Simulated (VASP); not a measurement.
Input of a VASP 6.6.1 run:

Contents of INCAR:

```
ALGO = Normal
EDIFF = 1E-8
ENCUT = 520
GGA = PE
ISIF = 2
ISMEAR = -1
LASPH = T
LCHARG = F
LEFG = T
LREAL = F
LWAVE = F
NBANDS = 14
NELM = 100
PREC = Accurate
SIGMA = 0.03
```

KPOINTS

```
k-points
0
Gamma
  10 10 10
```

POSCAR

```
Na
1.0
    0.0000000000      3.7873748323      3.7873748323
    3.7873748323      0.0000000000      3.7873748323
    3.7873748323      3.7873748323      0.0000000000
Na
2
Direct
    0.0000000000      0.0000000000      0.0000000000
    0.2500000000      0.2500000000      0.2500000000
```

Potentials or basis: VASP PAW PBE potentials, release 64 (Na_pv).

Run with:

```sh
$ cat potpaw_PBE.64/Na_pv/POTCAR > POTCAR
$ mpirun -np 1 vasp_std > vasp.out
```

(1) Estimate the band gap on the k mesh.

(2) Estimate the pressure.

Results:

(1) zero (bands 7 and 8 overlap by 0.65 eV).

(2) 0.0 GPa.

The VASP run behind this (2 atoms in its input) took 58 s of wall time on one MPI rank of Intel Xeon (Emerald Rapids). The host was shared with other jobs, which can slow a run.
